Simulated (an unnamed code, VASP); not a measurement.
**Cu2W: VASP beside the unnamed code**

```xyz
6
Lattice="-3.0701 3.0701 2.4205 3.0701 -3.0701 2.4205 3.0701 3.0701 -2.4205" Properties=species:S:1:pos:R:3 pbc="T T T"
Cu    0.8710    3.9411    0.0000
Cu    2.1992    0.8710    0.0000
Cu    2.1992   -0.8710    2.4205
Cu    0.8710    2.1992    2.4205
W     0.0000    0.0000    1.2103
W     0.0000    0.0000    3.6308
```

Change from the starting cell: species swapped into the Hf2Ni type (I4/mcm, No. 140).

Alike in both runs: functional PBE; k mesh 10 × 10 × 10; occupations gaussian, width 0.1 eV; no spin polarisation.

The unnamed code relaxed the structure, and its values are those at the end. VASP's run is a single point on that final structure, the one shown.

|  | VASP | unnamed code |
| --- | --- | --- |
| version | VASP 6.6.1 | unnamed code |
| potentials or method | VASP PAW PBE potentials, release 64 (Cu_sv_GW, W_sv) | scalar-relativistic, plane waves, PAW |
| plane-wave cutoff (eV) | 820 | 420 |
| valence electrons in the cell | 104 | 104 |

|  | VASP | unnamed code | unnamed code less VASP |
| --- | --- | --- | --- |
| gap on the k mesh at the Fermi level (eV) | none | none | - |
| pressure (GPa) | -0.3 | 0.0 | +0.33 |

A gap of «none» marks a metal or a gap that the smearing closes.

Spin-orbit coupling is off throughout.

Run times:

|  | VASP | unnamed code |
| --- | --- | --- |
| wall time | not given | 8.6 min |
| run on | 1 core | 1 thread |
| processor | Intel Xeon 6975P-C (Granite Rapids) | Arm Neoverse N1 |
| launch command | `mpirun -np 1 vasp_std > vasp.out` | `dft run input.yaml --threads 1 --pin off --max-ram 2560MiB --backend cpu --events-out ev --progress --plain --runs-dir out` |

Each run was timed once on a shared host, so it is rough. The unnamed code's time covers its whole relaxation, of 7 steps. The unnamed code was a development build. These times show the scale of the cost.
